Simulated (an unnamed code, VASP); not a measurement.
# One calculation of MnO2, two programs

File INCAR:

```
SYSTEM = MnO2
ALGO = Normal
EDIFF = 1E-6
EDIFFG = -0.01
ENCUT = 520
GGA = PS
IBRION = 2
ISIF = 2
ISMEAR = -1
ISPIN = 2
LASPH = .True.
LCHARG = .False.
LMAXMIX = 4
LORBIT = 11
LREAL = .False.
LUSENCCL = .False.
LWAVE = .False.
MAGMOM = 4 0 0
NELM = 150
NSW = 60
PREC = Accurate
SIGMA = 0.05
```

KPOINTS

```
k-points
0
Gamma
  9 9 5
  0 0 0
```

The input POSCAR:

```
MnO2
1.0
    2.8565781804      0.0000000000      0.0000000000
   -1.4282890902      2.4738692722      0.0000000000
    0.0000000000      0.0000000000      4.7854290213
Mn O
1 2
Direct
    0.0000000000      0.0000000000      0.5000000000
    0.3333333333      0.6666666667      0.7062925700
    0.6666666667      0.3333333333      0.2937074300
```

input.yaml

```yaml
crystal:
  lattice:
    - [2.8565781804, 0.0, 0.0]
    - [-1.4282890902, 2.4738692722, 0.0]
    - [0.0, 0.0, 4.7854290213]
  atoms:
    - { symbol: Mn, position: [0.0, 0.0, 0.5], spin: 4.0 }
    - { symbol: O, position: [0.3333333333, 0.6666666667, 0.70629257] }
    - { symbol: O, position: [0.6666666667, 0.3333333333, 0.29370743] }
hamiltonian:
  xc: pbesol
  pseudopotentials: { kind: paw }
magnetization:
  spin_polarized: true
kpoints:
  mp_grid: { grid: [9, 9, 5] }
scf:
  occupations: { method: fermi_dirac, width: 0.05 }
output:
  forces: true
  stress: true
  eigenvalues: true
relax:
  f_tol: 0.01
  max_steps: 40
```

Alike in both runs: task relaxation of the atoms; functional PBEsol; k mesh 9 × 9 × 5; occupations fermi-dirac, width 0.05 eV; collinear spin.

|  | VASP | unnamed code |
| --- | --- | --- |
| version | VASP 6.6.1 | unnamed code |
| potentials or method | VASP PAW PBE potentials, release 64 (Mn_pv, O) | unnamed-code PAW |
| plane-wave cutoff (eV) | 520 | 420 |
| valence electrons in the cell | 25 | 27 |

VASP gave:

* gap on the k mesh at the Fermi level, each at its own relaxed structure (eV): 0.73
* net moment per atom (μB): 1.00
* size of the moment on the site where the two differ most (μB): 2.83

Which values does the unnamed code return?

gap on the k mesh at the Fermi level, each at its own relaxed structure (eV): 0.75; net moment per atom (μB): 1.00; size of the moment on the site where the two differ most (μB): 2.48.

VASP's potentials were made for PBE, not for PBEsol. Site moments also hang on the region over which each program counts them. VASP's potentials hold 25 valence electrons a cell and the unnamed code's 27, so a difference there can come from the potentials and not from the codes.

Noted on the unnamed code's run: odd divisions of the mesh miss points on the zone boundary, where band edges often lie, so the gap on the mesh can be too wide.

Time and hardware:

|  | VASP | unnamed code |
| --- | --- | --- |
| wall time | not given | 19 s |
| run on | 1 MPI rank | 2 threads |
| processor | AMD EPYC 7R13 (Zen 3) | Intel Xeon at 2.5 GHz (Skylake/Cascade Lake) |
| GPUs | 1 NVIDIA H100 GPU | none |
| launch command | `mpirun -np 1 vasp_std > vasp.out` | `dft run input.yaml --threads 2 --pin off --max-ram 5632MiB --backend cpu --events-out ev --progress --plain --runs-dir out` |

Each run was timed once on a shared host, so it is rough. The unnamed code's time covers its whole relaxation, of 4 steps. The unnamed code was a development build. These times show the scale of the cost.
